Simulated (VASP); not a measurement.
# B48N47 (a cell with a defect): single point with PBEsol

System: B48N47 (a cell with a defect).

```
B N
1.0
     7.62299    0.00000    0.00000
     0.00000    8.80227    0.00000
     0.00000    0.00000    8.40658
B N
48 47
Direct
  0.99993 0.16702 0.00178
  0.99996 0.16816 0.50276
  0.33309 0.16622 0.00125
  0.33271 0.16192 0.50346
  0.16600 0.41658 0.00087
  0.16585 0.41648 0.50363
  0.99992 0.66813 0.00047
  0.99987 0.67027 0.50334
  0.66677 0.16620 0.00125
  0.66728 0.16189 0.50335
  0.49995 0.41477 0.99314
  0.50004 0.37824 0.51337
  0.33126 0.66831 0.99298
  0.29494 0.68693 0.51345
  0.16589 0.91790 0.00102
  0.16271 0.92090 0.50337
  0.83384 0.41660 0.00088
  0.83389 0.41635 0.50365
  0.66865 0.66838 0.99305
  0.70435 0.68658 0.51337
  0.49992 0.91773 0.00071
  0.49983 0.91684 0.50355
  0.83395 0.91790 0.00104
  0.83712 0.92082 0.50339
  0.16648 0.08420 0.25034
  0.16552 0.08431 0.75282
  0.99987 0.33312 0.25112
  0.99986 0.33261 0.75241
  0.49986 0.08422 0.25057
  0.49987 0.08434 0.75278
  0.33226 0.33368 0.24885
  0.32971 0.33195 0.75228
  0.16593 0.58287 0.24830
  0.16410 0.58143 0.75228
  0.99981 0.83440 0.24975
  0.99981 0.83455 0.75299
  0.83325 0.08414 0.25035
  0.83415 0.08428 0.75282
  0.66754 0.33355 0.24892
  0.67002 0.33192 0.75228
  0.49993 0.58365 0.20239
  0.49991 0.58349 0.74261
  0.33359 0.83479 0.24860
  0.33337 0.83760 0.75234
  0.83378 0.58290 0.24828
  0.83553 0.58144 0.75228
  0.66611 0.83476 0.24855
  0.66634 0.83756 0.75235
  0.99992 0.16710 0.18896
  0.99991 0.16736 0.68892
  0.33354 0.16770 0.18861
  0.33277 0.16647 0.68875
  0.16665 0.41723 0.18873
  0.16630 0.41679 0.68860
  0.99993 0.66703 0.18807
  0.99987 0.66694 0.68832
  0.66631 0.16766 0.18860
  0.66709 0.16642 0.68876
  0.49996 0.41784 0.18732
  0.50001 0.41442 0.68486
  0.33384 0.66675 0.18743
  0.33087 0.66837 0.68453
  0.16700 0.91682 0.18843
  0.16604 0.91785 0.68866
  0.83319 0.41721 0.18876
  0.83357 0.41678 0.68860
  0.66604 0.66686 0.18712
  0.66896 0.66827 0.68467
  0.49991 0.91710 0.18848
  0.49989 0.91753 0.68860
  0.83281 0.91683 0.18840
  0.83372 0.91782 0.68867
  0.16668 0.08438 0.43839
  0.16639 0.08388 0.93887
  0.99989 0.33483 0.43896
  0.99987 0.33390 0.93871
  0.49985 0.08203 0.43896
  0.49985 0.08361 0.93867
  0.33456 0.33662 0.43719
  0.33280 0.33343 0.93750
  0.16865 0.58391 0.43719
  0.16615 0.58367 0.93737
  0.99977 0.83477 0.43883
  0.99984 0.83395 0.93851
  0.83308 0.08420 0.43838
  0.83332 0.08387 0.93888
  0.66535 0.33598 0.43726
  0.66695 0.33342 0.93752
  0.49988 0.58377 0.93083
  0.33513 0.83149 0.43718
  0.33307 0.83422 0.93738
  0.83071 0.58387 0.43722
  0.83356 0.58367 0.93733
  0.66438 0.83135 0.43717
  0.66663 0.83427 0.93735
```

```yaml
Program: VASP 6.6.1
Task: single point
Functional: PBEsol
Potentials_or_basis: VASP PAW PBE potentials, release 64 (B, N)
Cutoff: 520 eV
k_mesh: 1 × 1 × 1, shifted
Occupations: fermi-dirac, width 0.05 eV
Spin: no spin polarisation
Dipole_correction: no
Charge: 3
Further_INCAR_settings: LREAL = Auto; ALGO = Normal; EDIFF = 1e-06; NBANDS = 242; ISYM = 0; NELECT = 376.0
```

The largest force is 0.055 eV/Å.

Forces on the atoms (eV/Å):
```
B   -0.013  0.003  0.002
B   -0.017 -0.007 -0.004
B   -0.008  0.001  0.005
B   -0.021  0.023 -0.021
B   -0.008  0.005  0.007
B    0.003  0.004 -0.009
B   -0.012 -0.003  0.008
B   -0.025 -0.009 -0.011
B   -0.015  0.003  0.005
B   -0.015 -0.004  0.004
B   -0.012  0.005  0.017
B   -0.028  0.006 -0.009
B   -0.013 -0.004  0.026
B    0.027 -0.041 -0.021
B   -0.009 -0.006  0.012
B   -0.007 -0.014 -0.013
B   -0.011  0.000  0.006
B    0.005  0.008 -0.014
B   -0.015 -0.007  0.005
B   -0.006  0.033  0.003
B   -0.012 -0.004  0.006
B    0.002 -0.013 -0.011
B   -0.012 -0.002  0.005
B   -0.026 -0.020 -0.008
B    0.011 -0.002  0.005
B    0.013 -0.003 -0.001
B    0.011  0.001  0.008
B    0.009  0.002 -0.001
B    0.007 -0.006  0.000
B    0.008 -0.002 -0.002
B    0.012  0.000  0.016
B    0.014  0.001 -0.002
B    0.007  0.015  0.016
B    0.022  0.013  0.000
B    0.016 -0.004  0.009
B    0.013 -0.005 -0.001
B    0.010  0.002  0.003
B    0.011  0.002  0.001
B    0.002  0.005 -0.002
B    0.014  0.002  0.004
B    0.004  0.014  0.028
B   -0.005  0.006  0.001
B    0.006 -0.013  0.014
B    0.006 -0.011  0.001
B    0.001  0.008  0.013
B    0.009  0.004  0.001
B    0.008 -0.005  0.023
B    0.004 -0.008 -0.003
N   -0.011 -0.001 -0.005
N   -0.009 -0.003 -0.004
N   -0.009  0.001  0.000
N   -0.009 -0.003  0.003
N   -0.015 -0.008 -0.006
N   -0.015  0.001 -0.003
N   -0.013  0.001 -0.006
N   -0.006  0.004 -0.001
N   -0.008 -0.005 -0.004
N   -0.011  0.000 -0.004
N   -0.002 -0.031 -0.010
N   -0.015  0.007  0.015
N   -0.023  0.023 -0.033
N   -0.010 -0.013  0.043
N   -0.011  0.007 -0.008
N   -0.009  0.005  0.002
N   -0.006 -0.004 -0.005
N   -0.011 -0.005 -0.001
N    0.009 -0.003  0.008
N   -0.016  0.008  0.006
N   -0.014  0.007 -0.004
N   -0.006  0.005 -0.001
N   -0.009  0.000 -0.002
N   -0.004  0.004 -0.004
N    0.015  0.000  0.002
N    0.012  0.002 -0.002
N    0.003  0.005 -0.008
N    0.009 -0.004  0.000
N    0.014  0.008  0.004
N    0.013  0.003 -0.005
N   -0.007 -0.050 -0.005
N    0.007  0.000 -0.002
N    0.004 -0.001  0.002
N    0.014 -0.002 -0.007
N    0.021  0.003 -0.004
N    0.011  0.000 -0.002
N    0.015  0.015  0.002
N    0.012  0.002 -0.004
N    0.020  0.036 -0.015
N    0.016 -0.004 -0.006
N    0.006  0.001 -0.008
N    0.002  0.031 -0.014
N    0.013  0.008  0.004
N    0.030 -0.037 -0.028
N    0.016 -0.004  0.003
N    0.010  0.014 -0.011
N    0.010  0.002  0.010
```

Levels at points of the mesh, in eV from the Fermi level:
```
           k point  band 185  band 186  band 187  band 188  band 189  band 190  band 191  band 192
(0.25, 0.25, 0.25)     -1.69     -1.60     -1.24     -0.93      0.93      3.26      3.52      3.56
```

Wall time 49 min on 1 thread of Oxide Virtual Turin-like Processor (shared host), peak memory 0.74 GiB.

Caveat: the cell carries a net charge on a neutralising background, which shifts energy and pressure; the cell is charged against a uniform background, so pressure and absolute levels hang on convention; the PAW data sets were made with another functional, which shifts forces and pressure a little.
